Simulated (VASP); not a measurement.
## SiSb: single point with PBE

Crystal: SiSb.

```xyz
2
Lattice="4.5353 0.0000 0.0000 0.0000 4.5353 0.0000 0.0000 0.0000 4.5353" Properties=species:S:1:pos:R:3 pbc="T T T"
Si    2.2676    2.2676    2.2676
Sb    0.0000    0.0000    0.0000
```

The cell was generated, and may not be a known phase.

```yaml
Program: VASP 6.6.1
Task: single point
Functional: PBE
Potentials_or_basis: VASP PAW PBE potentials, release 64 (Si, Sb)
Cutoff: 500 eV
k_mesh: 4 × 4 × 4
Occupations: gaussian, width 0.1 eV
Spin: no spin polarisation
```

```json
{
  "Pressure": "-8.7 GPa",
  "Band gap on the k mesh": "zero (an odd number of electrons rules out a gap without spin polarisation)"
}
```

Levels at points of the mesh, in eV from the Fermi level:
| k point | band 3 | band 4 | band 5 | band 6 | band 7 | band 8 |
| --- | --- | --- | --- | --- | --- | --- |
| (0.00, 0.00, 0.00) | -0.43 | -0.43 | -0.43 | 2.62 | 2.62 | 2.62 |
| (0.50, 0.00, 0.00) | -0.39 | -0.04 | 0.75 | 0.75 | 1.00 | 1.00 |
| (0.50, 0.50, 0.00) | -2.18 | -2.18 | 1.11 | 1.29 | 2.28 | 2.28 |
| (0.50, 0.50, 0.50) | -0.82 | -0.82 | -0.82 | -0.38 | -0.38 | -0.38 |

It took 12 s on 1 thread of Intel(R) Xeon(R) Processor (Emerald Rapids), with other jobs on the host, peak memory 0.2 GiB.

Caveat: the cell stands under tension; spin-orbit coupling is left out, which moves the levels of the heavy elements; an odd number of electrons without spin polarisation forces a metal; a magnetic or distorted state may lie lower.
